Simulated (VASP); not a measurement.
# CdSe: single point with PBE

The system is CdSe.

```
Cd Se
1.0
     2.82578    0.00000    0.00000
     0.00000    2.82578    0.00000
     0.00000    0.00000    6.12688
Cd Se
1 1
Direct
  0.00000 0.00000 0.00000
  0.00000 0.00000 0.50000
```

The cell was generated, and may not be a known phase.

```
Program                : VASP 6.6.1
Task                   : single point
Functional             : PBE
Potentials or basis    : VASP PAW PBE potentials, release 64 (Cd, Se)
Cutoff                 : 520 eV
k mesh                 : 14 × 14 × 12
Occupations            : gaussian, width 0.1 eV
Spin                   : no spin polarisation
Dipole correction      : no
Further INCAR settings : ALGO = Normal; EDIFF = 1e-07; NBANDS = 16
```

| Item | Value |
| --- | --- |
| Pressure | 0.2 GPa |
| Band gap on the k mesh | zero (bands 9 and 10 overlap by 4.32 eV) |

Levels at points of the mesh, in eV from the Fermi level:
| k point | band 6 | band 7 | band 8 | band 9 | band 10 | band 11 | band 12 | band 13 |
| --- | --- | --- | --- | --- | --- | --- | --- | --- |
| (0.00, 0.00, 0.00) | -7.83 | -5.51 | -4.76 | 2.36 | 2.36 | 4.64 | 8.90 | 9.41 |
| (0.50, 0.00, 0.00) | -7.91 | -5.91 | -2.47 | -0.38 | -0.20 | 3.74 | 4.50 | 8.16 |
| (0.50, 0.50, 0.00) | -7.35 | -4.01 | -4.01 | -0.51 | 3.44 | 3.44 | 4.10 | 5.33 |
| (0.00, 0.00, 0.50) | -7.83 | -6.95 | -1.42 | 0.87 | 2.38 | 2.38 | 8.88 | 9.55 |
| (0.50, 0.00, 0.50) | -7.99 | -5.75 | -2.84 | -0.93 | 1.99 | 3.76 | 4.69 | 6.75 |
| (0.50, 0.50, 0.50) | -7.35 | -3.93 | -3.93 | -0.37 | 2.89 | 2.89 | 4.15 | 7.05 |

Wall time 52 s on 1 thread of Intel(R) Xeon(R) 6975P-C (Granite Rapids), with other jobs on the host, peak memory 0.32 GiB.
